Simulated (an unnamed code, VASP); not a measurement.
# One calculation of Be2BiSb3, two programs

INCAR

```
SYSTEM = Be2BiSb3
PREC = Accurate ; ENCUT = 600
EDIFF = 1E-6 ; ISMEAR = 0
SIGMA = 0.1 ; LREAL = .FALSE.
LASPH = .TRUE. ; NELM = 100
ALGO = Normal ; ISIF = 3
LWAVE = .FALSE. ; LCHARG = .FALSE.
GGA = PE ; IBRION = 2
NSW = 90 ; EDIFFG = -0.04
```

Contents of KPOINTS:

```
regular mesh
0
G
  3 3 6
  0 0 0
```

The input POSCAR:

```
Be2BiSb3
1.0
    6.1726764500      0.0000000000      0.0000000000
   -3.0863382200      5.3456946100      0.0000000000
    0.0000000000      0.0000000000      3.4867377800
Be Sb Bi
2 3 1
Direct
    0.3333333300      0.6666666700      0.0000000000
    0.6666666700      0.3333333300      0.0000000000
    0.5000000000      0.0000000000      0.5000000000
    0.5000000000      0.5000000000      0.5000000000
    0.0000000000      0.5000000000      0.5000000000
    0.0000000000      0.0000000000      0.0000000000
```

Input for the unnamed code:

```yaml
crystal:
  lattice:
    - [6.17267645, 0.0, 0.0]
    - [-3.08633822, 5.34569461, 0.0]
    - [0.0, 0.0, 3.48673778]
  atoms:
    - { symbol: Be, position: [0.33333333, 0.66666667, 0.0] }
    - { symbol: Be, position: [0.66666667, 0.33333333, 0.0] }
    - { symbol: Sb, position: [0.5, 0.0, 0.5] }
    - { symbol: Sb, position: [0.5, 0.5, 0.5] }
    - { symbol: Sb, position: [0.0, 0.5, 0.5] }
    - { symbol: Bi, position: [0.0, 0.0, 0.0] }
basis:
  ecutwfc: 420
kpoints:
  mp_grid: { grid: [3, 3, 6] }
hamiltonian:
  xc: pbe
scf:
  occupations: { method: gaussian, width: 0.1 }
  lower_state_search: "off"
output:
  forces: true
  stress: true
  eigenvalues: true
relax:
  adjacent_minimum: "off"
  f_tol: 0.04
  max_steps: 70
  cell: { stress_tol: 0.4 }
```

Change from the starting cell: species swapped into the CeCo3B2 type (P6/mmm, No. 191).

Alike in both runs: task relaxation of cell and atoms; functional PBE; k mesh 3 × 3 × 6; occupations gaussian, width 0.1 eV; no spin polarisation.

|  | VASP | unnamed code |
| --- | --- | --- |
| version | VASP 6.6.1 | unnamed code |
| potentials or method | VASP PAW PBE potentials, release 64 (Be, Sb, Bi_d), cutoff 600 eV | scalar-relativistic, plane waves, PAW |
| valence electrons in the cell | 34 | 64 |

|  | VASP | unnamed code | unnamed code less VASP |
| --- | --- | --- | --- |
| gap on the k mesh at the Fermi level, each at its own relaxed structure (eV) | none | none | - |
| relaxed volume (Å³/atom) | 23.08 | 23.04 | -0.044 |
| relaxed cell length with the largest relative difference (Å) | 3.615 | 3.606 | -0.0086 |

A gap of «none» marks a metal or a gap that the smearing closes. VASP's potentials hold 34 valence electrons a cell and the unnamed code's 64, so a difference there can come from the potentials and not from the codes.

The k mesh is coarse, so the values compare programs but aren't converged. Spin-orbit coupling is off throughout. Noted on VASP's run: the volume moved by over 15 %.

How long it took:

- unnamed code: 19 s of wall time on 1 thread of an Arm Neoverse V2, started by `dft run input.yaml --threads 1 --pin off --max-ram 2048MiB --backend cpu --events-out ev --progress --plain --runs-dir out`.

Each run was timed once on a host shared with other jobs, which can slow it. The unnamed code's time covers its whole relaxation, of 5 steps. The unnamed code was a development build. These times show the scale of the cost.
